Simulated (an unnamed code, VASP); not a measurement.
**One calculation of HgTe, two programs**

INCAR

```
SYSTEM = HgTe
PREC = Accurate ; ENCUT = 520
EDIFF = 1E-7 ; ISMEAR = 0
SIGMA = 0.15 ; LREAL = .FALSE.
LASPH = .TRUE. ; NELM = 60
ALGO = Normal ; ISIF = 2
LWAVE = .FALSE. ; LCHARG = .FALSE.
GGA = PE ; NBANDS = 16
```

Contents of KPOINTS:

```
regular mesh
0
G
  14 14 14
  0 0 0
```

POSCAR

```
HgTe
1.0
    0.0000000000      3.1751475000      3.3202050000
    3.1751475000      0.0000000000      3.3202050000
    3.1751475000      3.1751475000      0.0000000000
Hg Te
1 1
Direct
    0.0000000000      0.0000000000      0.0000000000
    0.7500000000      0.7500000000      0.7500000000
```

Input for the unnamed code:

```yaml
crystal:
  lattice:
    - [0.0, 3.1751475, 3.320205]
    - [3.1751475, 0.0, 3.320205]
    - [3.1751475, 3.1751475, 0.0]
  atoms:
    - { symbol: Hg, position: [0.0, 0.0, 0.0] }
    - { symbol: Te, position: [0.75, 0.75, 0.75] }
basis:
  ecutwfc: 420
kpoints:
  mp_grid: { grid: [14, 14, 14] }
hamiltonian:
  xc: pbe
scf:
  occupations: { method: gaussian, width: 0.15 }
output:
  forces: true
  stress: true
  eigenvalues: true
```

Change from the starting cell: strain -0.015 along x and y, +0.030 along z, atoms carried along.

Alike in both runs: task single point; functional PBE; k mesh 14 × 14 × 14; occupations gaussian, width 0.15 eV; no spin polarisation.

|  | VASP | unnamed code |
| --- | --- | --- |
| version | VASP 6.6.1 | unnamed code |
| potentials or method | VASP PAW PBE potentials, release 64 (Hg, Te) | scalar-relativistic, plane waves, PAW |
| plane-wave cutoff (eV) | 520 | 420 |
| valence electrons in the cell | 18 | 36 |

```csv
,VASP,unnamed code,unnamed code less VASP
gap on the k mesh at the Fermi level (eV),none,none,-
pressure (GPa),4.1,4.1,-0.08
"traceless stress, the component that is largest in VASP (GPa)",-0.40,-0.40,+0.001
```

A gap of «none» marks a metal or a gap that the smearing closes. VASP's potentials hold 18 valence electrons a cell and the unnamed code's 36, so a difference there can come from the potentials and not from the codes.

Neither program's run includes spin-orbit coupling.

How long it took:

|  | unnamed code | VASP |
| --- | --- | --- |
| wall time | 18 s | not given |
| run on | 1 thread | 1 core |
| processor | Intel Xeon 6975P-C (Granite Rapids) | Intel Xeon Platinum 8488C (Sapphire Rapids) |
| launch command | `dft run input.yaml --threads 1 --pin off --max-ram 2560MiB --backend cpu --events-out ev --progress --plain --runs-dir out` | `mpirun -np 1 vasp_std > vasp.out` |

Each run was timed once on a host shared with other jobs, which can slow it. A run may also have computed things that aren't shown. The unnamed code was a development build.
